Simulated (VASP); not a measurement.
# Re (I4_1/amd) in VASP: notebook

The runs below take Re through relaxation of shape and atoms at fixed volume, single point, with r2SCAN, PBE+U.

All numbers are computed with VASP 6.6.1; they aren't measurements. Logs are shortened: lines on timing, memory, paths and dates and some standing lists are left out, and cuts for length are marked.

**1. The cell of the first run**

It takes space group I4_1/amd (No. 141, tetragonal). Conventional cell: a = 4.363 Å, b = 4.363 Å, c = 2.256 Å, α = 90.00°, β = 90.00°, γ = 90.00°. Re (site symmetry -4m2) has 10 Re at 2.25 to 2.76 Å within 3.0 Å.

**2. Relaxation of shape and atoms at fixed volume, r2SCAN**

POSCAR

```
Re
1.0
   -2.1815587009      2.1815587009      1.1279188414
    2.1815587009     -2.1815587009      1.1279188414
    2.1815587009      2.1815587009     -1.1279188414
Re
2
Direct
   -0.3750000000     -0.1250000000     -0.2500000000
    0.3750000000      0.1250000000      0.2500000000
```

INCAR.step1

```
PREC     = Accurate       # precision mode
ENCUT    = 600            # plane-wave cutoff, eV
ISMEAR   = -1             # smearing method
SIGMA    = 0.1            # smearing width, eV
LREAL    = F              # projectors in reciprocal space
LASPH    = T              # aspherical terms in the spheres
NELM     = 100            # most SCF steps
GGA      = PE             # functional
ALGO     = Normal         # electronic algorithm
EDIFF    = 1E-4           # SCF threshold, eV
LWAVE    = T              # write WAVECAR
LCHARG   = F              # write CHGCAR
```

INCAR.step2

```
PREC     = Accurate       # precision mode
ENCUT    = 600            # plane-wave cutoff, eV
EDIFF    = 1E-6           # SCF threshold, eV
ISMEAR   = -1             # smearing method
SIGMA    = 0.1            # smearing width, eV
LREAL    = F              # projectors in reciprocal space
LASPH    = T              # aspherical terms in the spheres
NELM     = 100            # most SCF steps
ALGO     = Normal         # electronic algorithm
ISIF     = 4              # what is computed and relaxed
LWAVE    = F              # write WAVECAR
LCHARG   = F              # write CHGCAR
METAGGA  = R2SCAN         # meta-GGA
LMIXTAU  = T            
IBRION   = 2              # ionic algorithm
NSW      = 50             # ionic steps
EDIFFG   = -0.005         # ionic threshold
ISTART   = 1
```

KPOINTS

```
Automatic mesh
0
Gamma
  18 18 18
```

Potentials or basis: VASP PAW PBE potentials, release 64 (Re).

Launch:

```sh
$ cat potpaw_PBE.64/Re/POTCAR > POTCAR
$ cp INCAR.step1 INCAR
$ mpirun -np 1 vasp_std > vasp.out
$ cp INCAR.step2 INCAR
$ mpirun -np 1 vasp_std > vasp.out
```

OUTCAR:

```text
PREC = Accurate
   ENCUT = 600
   EDIFF = 1E-6
   ISMEAR = -1
   LREAL = F
   LASPH = T
   NELM = 100
   ISIF = 4
   METAGGA = R2SCAN
   IBRION = 2
   NSW = 50
   EDIFFG = -0.005
   ISTART = 1

 ion  position               nearest neighbor table
   1  0.625  0.875  0.750-   2 2.25   2 2.25   2 2.25   2 2.25   2 2.76   2 2.76   2 2.76   2 2.76

   2  0.375  0.125  0.250-   1 2.25   1 2.25   1 2.25   1 2.25   1 2.76   1 2.76   1 2.76   1 2.76

  LATTYP: Found a body centered tetragonal cell.
 ALAT       =     4.3631174018
 C/A-ratio  =     0.5170242914

  Lattice vectors:

 A1 = (  -2.1815587009,   2.1815587009,   1.1279188414)
 A2 = (   2.1815587009,  -2.1815587009,   1.1279188414)
 A3 = (   2.1815587009,   2.1815587009,  -1.1279188414)

Analysis of symmetry for initial positions (statically):
=====================================================================
 Subroutine PRICEL returns:
 Original cell was already a primitive cell.

 Routine SETGRP: Setting up the symmetry group for a
 body centered tetragonal supercell.

 Subroutine GETGRP returns: Found 16 space group operations
 (whereof  4 operations were pure point group operations)
 out of a pool of 16 trial point group operations.

The static configuration has the point symmetry C_2h.
 The point group associated with its full space group is D_4h.

Analysis of symmetry for dynamics (positions and initial velocities):
=====================================================================
 Subroutine PRICEL returns:
 Original cell was already a primitive cell.

 Routine SETGRP: Setting up the symmetry group for a
 body centered tetragonal supercell.

 Subroutine GETGRP returns: Found 16 space group operations
 (whereof  4 operations were pure point group operations)
 out of a pool of 16 trial point group operations.

The dynamic configuration has the point symmetry C_2h.
 The point group associated with its full space group is D_4h.

 Subroutine INISYM returns: Found 16 space group operations
 (whereof  4 operations are pure point group operations),
 and found     1 'primitive' translations

----------------------------------------------------------------------------------------

                                     Primitive cell

  volume of cell :      21.4720

  direct lattice vectors                    reciprocal lattice vectors
    -2.181558701  2.181558701  1.127918841     0.000000000  0.229193924  0.443294306
     2.181558701 -2.181558701  1.127918841     0.229193924  0.000000000  0.443294306
     2.181558701  2.181558701 -1.127918841     0.229193924  0.229193924  0.000000000

  length of vectors
     3.284904511  3.284904511  3.284904511     0.499038773  0.499038773  0.324129156

  position of ions in fractional coordinates (direct lattice)
     0.625000000  0.875000000  0.750000000
     0.375000000  0.125000000  0.250000000

  ion indices of the primitive-cell ions
   primitive index   ion index
                 1           1
                 2           2

----------------------------------------------------------------------------------------

 KPOINTS: Automatic mesh

Automatic generation of k-mesh.
 Grid dimensions read from file:
 generate k-points for:   18   18   18

 Generating k-lattice:

  Cartesian coordinates                     Fractional coordinates (reciprocal lattice)
     0.000000000  0.012732996  0.024627461     0.055555556  0.000000000 -0.000000000
     0.012732996  0.000000000  0.024627461     0.000000000  0.055555556 -0.000000000
     0.012732996  0.012732996  0.000000000     0.000000000  0.000000000  0.055555556

  Length of vectors
     0.027724376  0.027724376  0.018007175

  Shift w.r.t. Gamma in fractional coordinates (k-lattice)
     0.000000000  0.000000000  0.000000000

 Subroutine IBZKPT returns following result:
 ===========================================

 Found    480 irreducible k-points:

 Following reciprocal coordinates:
            Coordinates               Weight
  0.000000  0.000000  0.000000      1.000000
  0.055556  0.000000 -0.000000      8.000000
  0.111111  0.000000 -0.000000      8.000000
  0.166667 -0.000000  0.000000      8.000000
  0.222222  0.000000  0.000000      8.000000
  0.277778  0.000000  0.000000      8.000000
[... 16 lines left out ...]
 -0.277778  0.055556 -0.000000     16.000000
 -0.222222  0.055556 -0.000000     16.000000
 [... further k-points ...]
   k-points           NKPTS =    480   k-points in BZ     NKDIM =    480   number of bands    NBANDS=     11
   number of dos      NEDOS =    301   number of ions     NIONS =      2
   total plane-waves  NPLWV =  21952
   dimension x,y,z NGX =    28 NGY =   28 NGZ =   28
   dimension x,y,z NGXF=    56 NGYF=   56 NGZF=   56
   ions per type =               2
   NGX,Y,Z   is equivalent  to a cutoff of  14.17, 14.17, 14.17 a.u.
   NGXF,Y,Z  is equivalent  to a cutoff of  28.34, 28.34, 28.34 a.u.
 SYSTEM =  unknown system
   PREC   = accura    normal or accurate (medium, high low for compatibility)
   ISTART =      1    job   : 0-new  1-cont  2-samecut
   ICHARG =      0    charge: 1-file 2-atom 10-const
   ISPIN  =      1    spin polarized calculation?
   LNONCOLLINEAR =      F non collinear calculations
   LSORBIT =      F    spin-orbit coupling
   LASPH  =      T    aspherical Exc in radial PAW
   ENCUT  =  600.0 eV  44.10 Ry    6.64 a.u.   6.56  6.56  6.56*2*pi/ulx,y,z
   NELM   =    100;   NELMIN=  2; NELMDL=  0     # of ELM steps
   EDIFF  = 0.1E-05   stopping-criterion for ELM
   LREAL  =      F    real-space projection
   EDIFFG = -.5E-02   stopping-criterion for IOM
   NSW    =     50    number of steps for IOM
   IBRION =      2    ionic relax: 0-MD 1-quasi-New 2-CG
   NFREE  =      1    steps in history (QN), initial steepest desc. (CG)
   ISIF   =      4    stress and relaxation
   ISYM   =      2    0-nonsym 1-usesym 2-fastsym
   POTIM  = 0.5000    time-step for ionic-motion
   TEBEG  =    0.0;   TEEND  =   0.0 temperature during run
   PSTRESS=    0.0 pullay stress
   NELECT =      14.0000    total number of electrons
   NUPDOWN=      -1.0000    fix difference up-down
   EMIN   =  10.00;   EMAX   =-10.00  energy-range for DOS
   EFERMI =   0.00;   METHOD = LEGACY
   ISMEAR =    -1;   SIGMA  =   0.10  broadening in eV -4-tet -1-fermi 0-gaus
   EFERMI_NEDOS =   21; number of points for ismear=-14 and -15
   IALGO  =     38    algorithm
   IMIX   =      4    mixing-type and parameters
     AMIX     =   0.40;   BMIX     =  1.00
     AMIX_MAG =   1.60;   BMIX_MAG =  1.00
  volume/ion in A,a.u.               =      10.74        72.45
  Fermi-wavevector in a.u.,A,eV,Ry     =   1.419581  2.682620 27.418614  2.015211
  Thomas-Fermi vector in A             =   2.540587
   LORBIT       =      0    0 simple, 1 ext, 2 COOP (PROOUT), +10 PAW based schemes
   METAGGA = R2SCAN    functional components
   LHFCALC =     F    Hartree Fock is set to
   AEXX    =    0.0000 exact exchange contribution
   IVDW    =     0    specifies the selected vdW correction
   LEPSILON=     F    determine dielectric tensor
   LRPA    =     F    only Hartree local field effects (RPA)
 conjugate gradient relaxation of ions
 non-spin polarized calculation
  energy-cutoff  :      600.00
  volume of cell :       21.47
 maximum number of plane-waves:       738
   NGX = 13   NGY = 13   NGZ = 13

--------------------------------------- Ionic step        1  -------------------------------------------

 number of electron      14.0000000 magnetization

 Free energy of the ion-electron system (eV)
  ---------------------------------------------------
  ext. energy  EPLUGINS =         0.00000000
  ---------------------------------------------------
  free energy    TOTEN  =       -95.74220608 eV

  energy without entropy =      -95.69471419  energy(sigma->0) =      -95.71846014

------------------------ aborting loop because EDIFF is reached ----------------------------------------

  FORCE on cell =-STRESS in cart. coord.  units (eV):
  Direction    XX          YY          ZZ          XY          YZ          ZX
  --------------------------------------------------------------------------------------
  -------------------------------------------------------------------------------------
  Total       38.6773567     38.6773567     41.0455514     -0.0000000      0.0000000      0.0000000
  in kB     2885.9959616   2885.9959616   3062.7040065     -0.0000000      0.0000000      0.0000000
  external PRESSURE =    2944.8986433 kB  Pullay stress =       0.0000000 kB
[... 57 lines left out ...]
  energy  without entropy=      -95.6175424855  energy(sigma->0) =      -95.64014830

--------------------------------------- Ionic step        3  -------------------------------------------

 number of electron      13.9999999 magnetization

 Free energy of the ion-electron system (eV)
  ---------------------------------------------------
  ext. energy  EPLUGINS =         0.00000000
  ---------------------------------------------------
  free energy    TOTEN  =       -95.75406398 eV

  energy without entropy =      -95.70762078  energy(sigma->0) =      -95.73084238

 E-fermi :  13.2532     XC(G=0): -16.8845

 val. band max:       13.2528873469   @ k =  -0.3889   0.5000   0.3333
 cond. band min:      13.2594212652   @ k =  -0.3333   0.5000   0.1111
 fundamental gap:      0.0065339184
 Fermi energy:        13.2532268060

 k-point     1 :       0.0000    0.0000    0.0000
  band No.  band energies     occupation
      1      -0.0324      2.00000
      2       1.0817      2.00000
      3       4.2792      2.00000
      4       5.0895      2.00000
      5       6.1601      2.00000
      6      14.3677      0.00003
      7      14.3677      0.00003
      8      14.5954      0.00000
      9      14.5954      0.00000
     10      19.8477      0.00000
     11      22.1112      0.00000
[... 309 lines left out ...]
 k-point    24 :      -0.2222    0.0556   -0.0000
  band No.  band energies     occupation
      1       2.0542      2.00000
      2       2.4068      2.00000
      3       5.0883      2.00000
      4       7.0653      2.00000
      5       7.7932      2.00000
      6       9.4088      2.00000
      7      11.0203      2.00000
      8      14.1544      0.00024
      9      15.1795      0.00000
     10      18.5077      0.00000
     11      20.6334      0.00000

 [... further k-points ...]

------------------------ aborting loop because EDIFF is reached ----------------------------------------

  FORCE on cell =-STRESS in cart. coord.  units (eV):
  Direction    XX          YY          ZZ          XY          YZ          ZX
  --------------------------------------------------------------------------------------
  -------------------------------------------------------------------------------------
  Total       39.4292880     39.4292880     39.4152796     -0.0000000      0.0000000      0.0000000
  in kB     2942.1029681   2942.1029681   2941.0576955     -0.0000000      0.0000000      0.0000000
  external PRESSURE =    2941.7545439 kB  Pullay stress =       0.0000000 kB
[... 17 lines left out ...]
  FREE ENERGIE OF THE ION-ELECTRON SYSTEM (eV)
  ---------------------------------------------------
  free  energy   TOTEN  =       -95.7540639832 eV

  energy  without entropy=      -95.7076207782  energy(sigma->0) =      -95.73084238

 reached required accuracy - stopping structural energy minimisation
```

Wall time 21 min (1 thread of Intel Xeon 8259CL, shared host); peak memory 0.29 GiB.

Results:

- Free energy: -95.7541 eV
- Energy gained by relaxing: 5.9 meV/atom
- Ionic steps: 3
- Pressure after relaxing: 294.2 GPa
- Band gap on the k mesh: zero (bands 7 and 8 overlap by 3.93 eV)

Stress tensor (GPa, compression positive):
```
294.21   0.00   0.00
  0.00 294.21   0.00
  0.00   0.00 294.11
```

Step by step:
| step | energy change (eV) | largest force (eV/Å) | pressure (GPa) | volume (Å³) |
| --- | --- | --- | --- | --- |
| 1 | 0.0000 | 0.0000 | 294.49 | 21.47 |
| 2 | 0.0795 | 0.0000 | 294.56 | 21.47 |
| 3 | -0.0119 | 0.0000 | 294.18 | 21.47 |

Final structure:
```
CELL_PARAMETERS angstrom
-2.17058 2.17058 1.13935
2.17058 -2.17058 1.13935
2.17058 2.17058 -1.13935
ATOMIC_POSITIONS crystal
Re 0.62500 0.87500 0.75000
Re 0.37500 0.12500 0.25000
```

Caveat: the PAW data sets were made with another functional, which shifts forces and pressure a little; spin-orbit coupling is left out, which moves the levels of the heavy elements.

**3. Single point, PBE+U**

This run uses another cell than the first one, of 7.43 Å³/atom.

INCAR

```
SYSTEM = Re
  PREC = Accurate
  ENCUT = 500
  EDIFF = 1E-6
  ISMEAR = -1
  SIGMA = 0.1
  LREAL = .False.
  LASPH = .True.
  NELM = 300
  ALGO = All
  ISIF = 2
  LWAVE = .False.
  LCHARG = .False.
  LMAXMIX = 4
  LDAU = .True.
  LDAUTYPE = 2
  LDAUL = 2
  LDAUU = 4
  LDAUJ = 0
  LDAUPRINT = 1
  GGA = PE
  NBANDS = 14
  GGA_COMPAT = .False.
  ISEARCH = 1
  KPAR = 4
```

KPOINTS

```
Automatic mesh
0
Gamma
  18 18 18
  0 0 0
```

POSCAR

```
Re
1.0
   -1.9197941982      1.9197941982      1.0083271605
    1.9197941982     -1.9197941982      1.0083271605
    1.9197941982      1.9197941982     -1.0083271605
Re
2
Direct
   -0.3750000000     -0.1250000000     -0.2500000000
    0.3750000000      0.1250000000      0.2500000000
```

Potentials or basis: VASP PAW PBE potentials, release 64 (Re).

Launch:

```sh
$ cat potpaw_PBE.64/Re/POTCAR > POTCAR
$ mpirun -np 4 vasp_std > vasp.out
```

It took 1.9 min on 4 MPI ranks of Intel Xeon 6975P-C (Granite Rapids), shared host; peak memory 0.31 GiB.

The run converged, but its numbers aren't listed here, since they failed a check.

Caveat: atoms lie so close that the PAW spheres overlap strongly, which falsifies energies and pressures; the stress differs along the axes, from 2288 to 2407 GPa; spin-orbit coupling is left out, which moves the levels of the heavy elements; U without spin polarisation on a metal has little footing; the U is typed as a test and isn't derived for this compound.

**4. Single point, r2SCAN**

POSCAR

```
Re
1.0
   -2.1717134989      2.1717134989      1.1381685908
    2.1717134989     -2.1717134989      1.1381685908
    2.1717134989      2.1717134989     -1.1381685908
Re
2
Direct
   -0.3750000000     -0.1250000000     -0.2500000000
    0.3750000000      0.1250000000      0.2500000000
```

INCAR.step1

```
SYSTEM = Re
PREC = Accurate
ENCUT = 610
ISMEAR = -1
SIGMA = 0.1
LREAL = .FALSE.
LASPH = .TRUE.
NELM = 120
NBANDS = 22
GGA = PE
ALGO = Normal
EDIFF = 1E-5
LWAVE = .TRUE.
LCHARG = .FALSE.
GGA_COMPAT = .FALSE.
```

INCAR.step2

```
SYSTEM = Re
PREC = Accurate
ENCUT = 610
EDIFF = 1E-6
ISMEAR = -1
SIGMA = 0.1
LREAL = .FALSE.
LASPH = .TRUE.
NELM = 120
ALGO = Normal
ISIF = 2
LWAVE = .FALSE.
LCHARG = .FALSE.
METAGGA = R2SCAN
LMIXTAU = .TRUE.
NBANDS = 22
ISTART = 1
GGA_COMPAT = .FALSE.
```

KPOINTS

```
regular mesh
0
G
  18 18 18
  0 0 0
```

Potentials or basis: VASP PAW PBE potentials, release 64 (Re_sv_GW).

Launch:

```sh
$ cat potpaw_PBE.64/Re_sv_GW/POTCAR > POTCAR
$ cp INCAR.step1 INCAR
$ mpirun -np 1 vasp_std > vasp.out
$ cp INCAR.step2 INCAR
$ mpirun -np 1 vasp_std > vasp.out
```

Wall time 9.8 min (1 thread of Intel Xeon 6975P-C (Granite Rapids), shared host); peak memory 0.37 GiB.

It converged, with:

```yaml
Free_energy: -98.9332 eV
Pressure: 298.9 GPa
Band_gap_on_the_k_mesh: zero (bands 15 and 16 overlap by 3.88 eV)
```

Stress tensor (GPa, compression positive):
```
299.00   0.00   0.00
  0.00 299.00   0.00
  0.00   0.00 298.77
```

Levels at points of the mesh, in eV from the Fermi level:
```csv
k point,band 13,band 14,band 15,band 16,band 17,band 18
"(0.00, 0.00, 0.00)",-7.03,1.09,1.09,1.30,1.30,6.53
"(0.50, 0.00, 0.00)",-3.35,-2.48,-0.01,0.69,3.82,3.99
"(0.50, 0.50, 0.00)",-3.58,-3.58,-0.57,-0.57,3.39,3.39
"(0.50, 0.50, 0.50)",-1.24,-1.24,-0.62,-0.62,2.48,2.48
```

Caveat: the cell stands under pressure; the PAW data sets were made with another functional, which shifts forces and pressure a little; spin-orbit coupling is left out, which moves the levels of the heavy elements.
